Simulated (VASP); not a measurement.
# Ca (Im-3m) in VASP: a series of runs

Ca is run at these levels: PBE; tasks: single point.

Program: VASP 6.6.1. These are calculated values, not measurements. Logs are shortened: lines on timing, memory, paths and dates and some standing lists are left out, and cuts for length are marked.

**1. The cell of the first run**

It takes space group Im-3m (No. 229, cubic). Conventional cell: a = 4.385 Å, b = 4.385 Å, c = 4.385 Å, α = 90.00°, β = 90.00°, γ = 90.00°. Ca (site symmetry m-3m) has 14 Ca at 3.80 to 4.38 Å within 5.0 Å.

This isn't the form of Ca at room conditions, which is fcc.

**2. Single point, PBE**

The input, INCAR:

```
SYSTEM = Ca
ALGO = Normal
EDIFF = 1E-6
ENCUT = 520
GGA = PE
ISIF = 2
ISMEAR = -1
LASPH = .True.
LCHARG = .False.
LREAL = .False.
LWAVE = .False.
NBANDS = 11
NELM = 60
PREC = Accurate
SIGMA = 0.06122561905347299
```

The input, KPOINTS:

```
k-points
0
Gamma
  12 12 12
  0 0 0
```

The input, POSCAR:

```
Ca
1.0
   -2.1924650974      2.1924650974      2.1924650974
    2.1924650974     -2.1924650974      2.1924650974
    2.1924650974      2.1924650974     -2.1924650974
Ca
1
Direct
    0.0000000000      0.0000000000      0.0000000000
```

Potentials or basis: VASP PAW PBE potentials, release 64 (Ca_sv).

Launch:

```sh
$ cat potpaw_PBE.64/Ca_sv/POTCAR > POTCAR
$ mpirun -np 1 vasp_std > vasp.out
```

OUTCAR:

```text
SYSTEM = Ca
   EDIFF = 1E-6
   ENCUT = 520
   GGA = PE
   ISIF = 2
   ISMEAR = -1
   LASPH = .True.
   LREAL = .False.
   NELM = 60
   PREC = Accurate

 ion  position               nearest neighbor table
   1  0.000  0.000  0.000-

  LATTYP: Found a body centered cubic cell.
 ALAT       =     4.3849301948

  Lattice vectors:

 A1 = (  -2.1924650974,   2.1924650974,   2.1924650974)
 A2 = (   2.1924650974,  -2.1924650974,   2.1924650974)
 A3 = (   2.1924650974,   2.1924650974,  -2.1924650974)

Analysis of symmetry for initial positions (statically):
=====================================================================
 Subroutine PRICEL returns:
 Original cell was already a primitive cell.

 Routine SETGRP: Setting up the symmetry group for a
 body centered cubic supercell.

 Subroutine GETGRP returns: Found 48 space group operations
 (whereof 48 operations were pure point group operations)
 out of a pool of 48 trial point group operations.

The static configuration has the point symmetry O_h .

Analysis of symmetry for dynamics (positions and initial velocities):
=====================================================================
 Subroutine PRICEL returns:
 Original cell was already a primitive cell.

 Routine SETGRP: Setting up the symmetry group for a
 body centered cubic supercell.

 Subroutine GETGRP returns: Found 48 space group operations
 (whereof 48 operations were pure point group operations)
 out of a pool of 48 trial point group operations.

The dynamic configuration has the point symmetry O_h .

 Subroutine INISYM returns: Found 48 space group operations
 (whereof 48 operations are pure point group operations),
 and found     1 'primitive' translations

----------------------------------------------------------------------------------------

                                     Primitive cell

  volume of cell :      42.1559

  direct lattice vectors                    reciprocal lattice vectors
    -2.192465097  2.192465097  2.192465097     0.000000000  0.228053801  0.228053801
     2.192465097 -2.192465097  2.192465097     0.228053801  0.000000000  0.228053801
     2.192465097  2.192465097 -2.192465097     0.228053801  0.228053801  0.000000000

  length of vectors
     3.797460943  3.797460943  3.797460943     0.322516779  0.322516779  0.322516779

  position of ions in fractional coordinates (direct lattice)
     0.000000000  0.000000000  0.000000000

  ion indices of the primitive-cell ions
   primitive index   ion index
                 1           1

----------------------------------------------------------------------------------------

 KPOINTS: k-points

Automatic generation of k-mesh.
 Grid dimensions read from file:
 generate k-points for:   12   12   12

 Generating k-lattice:

  Cartesian coordinates                     Fractional coordinates (reciprocal lattice)
     0.000000000  0.019004483  0.019004483     0.083333333  0.000000000  0.000000000
     0.019004483  0.000000000  0.019004483     0.000000000  0.083333333  0.000000000
     0.019004483  0.019004483  0.000000000     0.000000000  0.000000000  0.083333333

  Length of vectors
     0.026876398  0.026876398  0.026876398

  Shift w.r.t. Gamma in fractional coordinates (k-lattice)
     0.000000000  0.000000000  0.000000000

 Subroutine IBZKPT returns following result:
 ===========================================

 Found     72 irreducible k-points:

 Following reciprocal coordinates:
            Coordinates               Weight
  0.000000  0.000000  0.000000      1.000000
  0.083333  0.000000  0.000000     12.000000
  0.166667  0.000000  0.000000     12.000000
  0.250000  0.000000  0.000000     12.000000
  0.333333  0.000000  0.000000     12.000000
  0.416667  0.000000  0.000000     12.000000
[... 16 lines left out ...]
  0.333333  0.083333  0.083333     24.000000
  0.416667  0.083333  0.083333     12.000000
 [... further k-points ...]
   k-points           NKPTS =     72   k-points in BZ     NKDIM =     72   number of bands    NBANDS=     11
   number of dos      NEDOS =    301   number of ions     NIONS =      1
   total plane-waves  NPLWV =  21952
   dimension x,y,z NGX =    28 NGY =   28 NGZ =   28
   dimension x,y,z NGXF=    56 NGYF=   56 NGZF=   56
   ions per type =               1
   NGX,Y,Z   is equivalent  to a cutoff of  12.26, 12.26, 12.26 a.u.
   NGXF,Y,Z  is equivalent  to a cutoff of  24.52, 24.52, 24.52 a.u.
 SYSTEM =  Ca
   PREC   = accura    normal or accurate (medium, high low for compatibility)
   ISTART =      0    job   : 0-new  1-cont  2-samecut
   ICHARG =      2    charge: 1-file 2-atom 10-const
   ISPIN  =      1    spin polarized calculation?
   LNONCOLLINEAR =      F non collinear calculations
   LSORBIT =      F    spin-orbit coupling
   LASPH  =      T    aspherical Exc in radial PAW
   ENCUT  =  520.0 eV  38.22 Ry    6.18 a.u.   7.06  7.06  7.06*2*pi/ulx,y,z
   NELM   =     60;   NELMIN=  2; NELMDL= -5     # of ELM steps
   EDIFF  = 0.1E-05   stopping-criterion for ELM
   LREAL  =      F    real-space projection
   EDIFFG = 0.1E-04   stopping-criterion for IOM
   NSW    =      0    number of steps for IOM
   IBRION =     -1    ionic relax: 0-MD 1-quasi-New 2-CG
   NFREE  =      0    steps in history (QN), initial steepest desc. (CG)
   ISIF   =      2    stress and relaxation
   ISYM   =      2    0-nonsym 1-usesym 2-fastsym
   POTIM  = 0.5000    time-step for ionic-motion
   TEBEG  =    0.0;   TEEND  =   0.0 temperature during run
   PSTRESS=    0.0 pullay stress
   NELECT =      10.0000    total number of electrons
   NUPDOWN=      -1.0000    fix difference up-down
   EMIN   =  10.00;   EMAX   =-10.00  energy-range for DOS
   EFERMI =   0.00;   METHOD = LEGACY
   ISMEAR =    -1;   SIGMA  =   0.06  broadening in eV -4-tet -1-fermi 0-gaus
   EFERMI_NEDOS =   21; number of points for ismear=-14 and -15
   IALGO  =     38    algorithm
   IMIX   =      4    mixing-type and parameters
     AMIX     =   0.40;   BMIX     =  1.00
     AMIX_MAG =   1.60;   BMIX_MAG =  1.00
  volume/ion in A,a.u.               =      42.16       284.48
  Fermi-wavevector in a.u.,A,eV,Ry     =   1.013418  1.915083 13.973414  1.027017
  Thomas-Fermi vector in A             =   2.146586
   LORBIT       =      0    0 simple, 1 ext, 2 COOP (PROOUT), +10 PAW based schemes
   GGA     = PE    functional components
   LHFCALC =     F    Hartree Fock is set to
   AEXX    =    0.0000 exact exchange contribution
   IVDW    =     0    specifies the selected vdW correction
   LEPSILON=     F    determine dielectric tensor
   LRPA    =     F    only Hartree local field effects (RPA)
 non-spin polarized calculation
  energy-cutoff  :      520.00
  volume of cell :       42.16
 maximum number of plane-waves:      1157
   NGX = 15   NGY = 15   NGZ = 15

 number of electron      10.0000002 magnetization

 Free energy of the ion-electron system (eV)
  ---------------------------------------------------
  ext. energy  EPLUGINS =         0.00000000
  ---------------------------------------------------
  free energy    TOTEN  =        -1.92225403 eV

  energy without entropy =       -1.90152322  energy(sigma->0) =       -1.91188863

 E-fermi :   2.0202     XC(G=0):  -7.7377

 val. band max:        2.0169069813   @ k =   0.5000   0.5000   0.3333
 cond. band min:       2.0313776112   @ k =  -0.4167  -0.4167   0.0833
 fundamental gap:      0.0144706299
 Fermi energy:         2.0202007095

 k-point     1 :       0.0000    0.0000    0.0000
  band No.  band energies     occupation
      1     -40.0423      2.00000
      2     -20.9579      2.00000
      3     -20.9579      2.00000
      4     -20.9579      2.00000
      5      -2.0583      2.00000
      6       4.3111      0.00000
      7       4.3111      0.00000
      8       4.3111      0.00000
      9       5.3662      0.00000
     10       5.3662      0.00000
     11      12.2186      0.00000

 k-point     2 :       0.0833    0.0000    0.0000
  band No.  band energies     occupation
      1     -40.0413      2.00000
      2     -20.9675      2.00000
      3     -20.9611      2.00000
      4     -20.9578      2.00000
      5      -1.9325      2.00000
      6       4.2329      0.00000
      7       4.2612      0.00000
      8       4.4060      0.00000
      9       5.2752      0.00000
     10       5.3684      0.00000
     11      12.0615      0.00000

 k-point     3 :       0.1667    0.0000    0.0000
  band No.  band energies     occupation
      1     -40.0386      2.00000
      2     -20.9936      2.00000
      3     -20.9698      2.00000
      4     -20.9578      2.00000
      5      -1.5639      2.00000
      6       4.0273      0.00000
      7       4.0321      0.00000
      8       4.6833      0.00000
      9       5.1597      0.00000
     10       5.3843      0.00000
     11      11.2292      0.00000

 k-point     4 :       0.2500    0.0000    0.0000
  band No.  band energies     occupation
      1     -40.0348      2.00000
      2     -21.0290      2.00000
      3     -20.9817      2.00000
      4     -20.9578      2.00000
      5      -0.9799      2.00000
      6       3.5681      0.00000
      7       3.7831      0.00000
      8       5.1179      0.00000
      9       5.1826      0.00000
     10       5.4313      0.00000
     11       9.8578      0.00000

 k-point     5 :       0.3333    0.0000    0.0000
  band No.  band energies     occupation
      1     -40.0311      2.00000
      2     -21.0640      2.00000
      3     -20.9935      2.00000
      4     -20.9577      2.00000
      5      -0.2324      2.00000
      6       3.0081      0.00000
      7       3.5571      0.00000
      8       5.2602      0.00000
      9       5.5128      0.00000
     10       5.6540      0.00000
     11       8.5643      0.00000
[... 211 lines left out ...]
 k-point    21 :       0.1667    0.0833    0.0833
  band No.  band energies     occupation
      1     -40.0337      2.00000
      2     -21.0399      2.00000
      3     -20.9776      2.00000
      4     -20.9655      2.00000
      5      -0.7517      2.00000
      6       3.4468      0.00000
      7       3.5671      0.00000
      8       5.2844      0.00000
      9       5.3770      0.00000
     10       5.4310      0.00000
     11       9.8465      0.00000

 k-point    22 :       0.2500    0.0833    0.0833
  band No.  band energies     occupation
      1     -40.0304      2.00000
      2     -21.0653      2.00000
      3     -20.9933      2.00000
      4     -20.9661      2.00000
      5      -0.0149      2.00000
      6       2.9673      0.00000
      7       3.3463      0.00000
      8       5.3431      0.00000
      9       5.5390      0.00000
     10       5.8879      0.00000
     11       8.4260      0.00000

 k-point    23 :       0.3333    0.0833    0.0833
  band No.  band energies     occupation
      1     -40.0280      2.00000
      2     -21.0827      2.00000
      3     -21.0058      2.00000
      4     -20.9665      2.00000
      5       0.7925      2.00000
      6       2.4365      0.00223
      7       3.2051      0.00000
      8       5.3708      0.00000
      9       5.6200      0.00000
     10       6.3694      0.00000
     11       7.4505      0.00000

 k-point    24 :       0.4167    0.0833    0.0833
  band No.  band energies     occupation
      1     -40.0271      2.00000
      2     -21.0888      2.00000
      3     -21.0106      2.00000
      4     -20.9667      2.00000
      5       1.3464      1.99997
      6       2.0106      1.07832
      7       3.1567      0.00000
      8       5.3564      0.00000
      9       5.6522      0.00000
     10       6.5959      0.00000
     11       7.1104      0.00000

 [... further k-points ...]

------------------------ aborting loop because EDIFF is reached ----------------------------------------

  FORCE on cell =-STRESS in cart. coord.  units (eV):
  Direction    XX          YY          ZZ          XY          YZ          ZX
  --------------------------------------------------------------------------------------
  -------------------------------------------------------------------------------------
  Total        0.0031942      0.0031942      0.0031942      0.0000000      0.0000000      0.0000000
  in kB        0.1213987      0.1213987      0.1213987      0.0000000      0.0000000      0.0000000
  external PRESSURE =       0.1213987 kB  Pullay stress =       0.0000000 kB

 VOLUME and BASIS-vectors are now :
 -----------------------------------------------------------------------------
  energy-cutoff  :      520.00
  volume of cell :       42.16
      direct lattice vectors                 reciprocal lattice vectors
    -2.192465097  2.192465097  2.192465097     0.000000000  0.228053801  0.228053801
     2.192465097 -2.192465097  2.192465097     0.228053801  0.000000000  0.228053801
     2.192465097  2.192465097 -2.192465097     0.228053801  0.228053801  0.000000000

 POSITION                                       TOTAL-FORCE (eV/Angst)
 -----------------------------------------------------------------------------------
      0.00000      0.00000      0.00000         0.000000      0.000000      0.000000
 -----------------------------------------------------------------------------------
    total drift:                               -0.000000     -0.000000     -0.000000

  FREE ENERGIE OF THE ION-ELECTRON SYSTEM (eV)
  ---------------------------------------------------
  free  energy   TOTEN  =        -1.9222540297 eV

  energy  without entropy=       -1.9015232241  energy(sigma->0) =       -1.91188863
```

Wall time 9.6 s (1 thread of Intel Xeon 6975P-C (Granite Rapids), shared host); peak memory 0.17 GiB.

Results:

```
Free energy            : -1.9223 eV
Pressure               : 0.0 GPa
Band gap on the k mesh : zero (bands 5 and 6 overlap by 0.37 eV)
```

**3. Single point, PBE**

The input, INCAR:

```
PREC = Accurate
ENCUT = 520
EDIFF = 1E-7
ISMEAR = -1
SIGMA = 0.06122561905347299
LREAL = F
LASPH = T
NELM = 80
ALGO = Normal
ISIF = 2
LWAVE = F
LCHARG = F
GGA = PE
NBANDS = 11
```

The input, KPOINTS:

```
regular mesh
0
Gamma
  12 12 12
```

POSCAR is that of step 2.

Potentials or basis: VASP PAW PBE potentials, release 64 (Ca_sv).

Launch:

```sh
$ cat potpaw_PBE.64/Ca_sv/POTCAR > POTCAR
$ mpirun -np 1 vasp_std > vasp.out
```

Wall time 11 s (1 thread of Intel Xeon 6975P-C (Granite Rapids), shared host); peak memory 0.17 GiB.

It converged, with:

```yaml
Free_energy: -1.9223 eV
Pressure: 0.0 GPa
Band_gap_on_the_k_mesh: zero (bands 5 and 6 overlap by 0.37 eV)
```

Levels at points of the mesh, in eV from the Fermi level:
```csv
k point,band 2,band 3,band 4,band 5,band 6,band 7,band 8,band 9
"(0.00, 0.00, 0.00)",-22.98,-22.98,-22.98,-4.08,2.29,2.29,2.29,3.35
"(0.50, 0.00, 0.00)",-23.12,-23.03,-22.98,-0.91,-0.03,1.33,3.25,3.62
"(0.50, 0.50, 0.50)",-23.08,-23.08,-23.08,0.04,0.04,3.92,3.92,3.92
```

**4. Single point, PBE**

This run uses another cell than the first one, of 43.00 Å³/atom.

The input, INCAR:

```
PREC = Accurate ; ENCUT = 520
EDIFF = 1E-6 ; ISMEAR = -1
SIGMA = 0.06122561905347299 ; LREAL = False
LASPH = True ; NELM = 80
ALGO = Normal ; ISIF = 2
LWAVE = False ; LCHARG = False
GGA = PE ; NBANDS = 11
```

The input, KPOINTS:

```
Automatic mesh
0
Gamma
  12 12 12
```

The input, POSCAR:

```
Ca
1.0
   -2.2069851570      2.2069851570      2.2069851570
    2.2069851570     -2.2069851570      2.2069851570
    2.2069851570      2.2069851570     -2.2069851570
Ca
1
Direct
    0.0000000000      0.0000000000      0.0000000000
```

Launch:

```sh
$ cat potpaw_PBE.64/Ca_sv/POTCAR > POTCAR
$ mpirun -np 1 vasp_std > vasp.out
```

Wall time 9.7 s (1 thread of Intel Xeon 6975P-C (Granite Rapids), shared host); peak memory 0.17 GiB.

Results (log left out):

| Quantity | Value |
| --- | --- |
| Free energy | -1.9216 eV |
| Pressure | -0.3 GPa |
| Band gap on the k mesh | zero (bands 5 and 6 overlap by 0.38 eV) |

Levels at points of the mesh, in eV from the Fermi level:
```
           k point  band 3  band 4  band 5  band 6  band 7  band 8
(0.00, 0.00, 0.00)  -23.03  -23.03   -4.04    2.26    2.26    2.26
(0.50, 0.00, 0.00)  -23.07  -23.03   -0.90   -0.05    1.32    3.20
(0.50, 0.50, 0.50)  -23.12  -23.12    0.06    0.06    3.84    3.84
```

The gap in the log of VASP goes by the Fermi energy; the results here count the filled bands.